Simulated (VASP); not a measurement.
BP: single point with PBE

The system is BP.

```
CELL_PARAMETERS angstrom
0.00000 2.27408 2.27408
2.27408 0.00000 2.27408
2.27408 2.27408 0.00000
ATOMIC_POSITIONS crystal
B 0.00000 0.00000 0.00000
P 0.25000 0.25000 0.25000
```

```
Program                : VASP 6.6.1
Task                   : single point
Functional             : PBE
Potentials or basis    : VASP PAW PBE potentials, release 64 (B, P)
Cutoff                 : 500 eV
k mesh                 : 10 × 10 × 10
Occupations            : gaussian, width 0.02 eV
Spin                   : no spin polarisation
Dipole correction      : no
Further INCAR settings : ALGO = Normal; EDIFF = 1e-06; NBANDS = 11
```

* Pressure: -0.2 GPa
* Band gap on the k mesh: 1.25 eV (least direct gap 3.39 eV)

Levels at points of the mesh, in eV from the valence-band top:
```
           k point  band 1  band 2  band 3  band 4  band 5  band 6  band 7  band 8
(0.00, 0.00, 0.00)  -15.40    0.00    0.00    0.00    3.39    3.39    3.39    7.27
(0.50, 0.00, 0.00)  -12.10   -8.99   -1.75   -1.75    3.74    4.71    4.71   10.10
(0.50, 0.50, 0.00)  -10.58   -8.55   -4.09   -4.09    1.35    1.67   12.06   12.06
```

Run time: 6.6 s on 1 thread of Intel Xeon 8481C, on a shared host, peak memory 0.14 GiB.

A k mesh can miss the band edges.
